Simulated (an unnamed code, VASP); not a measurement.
# One calculation of Fe, two programs

```xyz
1
Lattice="2.1831 0.0000 0.0000 0.0000 2.1831 0.0000 0.0000 0.0000 2.1831" Properties=species:S:1:pos:R:3 pbc="T T T"
Fe    0.0000    0.0000    0.0000
```

Alike in both runs: task single point; functional LDA; k mesh 16 × 16 × 16; occupations fermi-dirac, width 0.1 eV; no spin polarisation.

```csv
,VASP,unnamed code
version,VASP 6.6.1,unnamed code
potentials or method,"VASP PAW LDA potentials, release 64 (Fe), cutoff 520 eV","plane waves (420 eV) with PAW, scalar-relativistic"
valence electrons in the cell,8,16
```

VASP gave:

* pressure (GPa): 10.2

Problem. Estimate the unnamed code's values.

Solution. Pressure (GPa): 11.2.

LDA's correlation is that of Perdew and Zunger in VASP and of Perdew and Wang (1992) in the unnamed code. VASP's potentials hold 8 valence electrons a cell and the unnamed code's 16, so a difference there can come from the potentials and not from the codes.

Run times:

|  | VASP | unnamed code |
| --- | --- | --- |
| wall time | not given | 0.91 s |
| run on | 1 core | 2 threads |
| processor | Intel Xeon 6975P-C | Arm Neoverse V1 |
| launch command | `mpirun -np 1 vasp_std > vasp.out` | not recorded |

Each run was timed once on a shared host, so it is rough. A time includes anything else that the run computed. The unnamed code was a development build.
